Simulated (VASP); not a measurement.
Here is a VASP 6.6.1 calculation.

INCAR

```
PREC = Accurate
ENCUT = 520
EDIFF = 1E-6
ISMEAR = -1
SIGMA = 0.1
LREAL = F
LASPH = T
NELM = 60
ALGO = Normal
ISIF = 2
LWAVE = F
LCHARG = F
GGA = PS
NBANDS = 16
```

The input KPOINTS:

```
regular mesh
0
Gamma
  21 21 15
```

POSCAR

```
Co
1.0
   -2.7952335717      2.4335415406      1.1781827458
    2.4335415406     -2.7952335717      1.1781827458
    2.0414042411      2.0414042411     -1.8406223632
Co
2
Direct
    0.9889355944      0.0110644056      1.0000000000
    0.7610644056      0.2389355944      0.5000000000
```

Potentials or basis: VASP PAW PBE potentials, release 64 (Co).

The run is started by

```sh
$ cat potpaw_PBE.64/Co/POTCAR > POTCAR
$ mpirun -np 1 vasp_std > vasp.out
```

(1) Estimate the pressure.

(2) Estimate the band gap on the k mesh.

(3) What does it give for the largest force?

Results:

(1) -10.0 GPa.

(2) zero (bands 9 and 10 overlap by 1.27 eV).

(3) 0.088 eV/Å.

Caveat: the cell stands under tension; the PAW data sets were made with another functional, which shifts forces and pressure a little; the run has no spin polarisation.

The PBEsol single point behind this (2 atoms in its input) took 22 min of wall time on one MPI rank of virtual AMD Turin. The host was shared with other jobs.
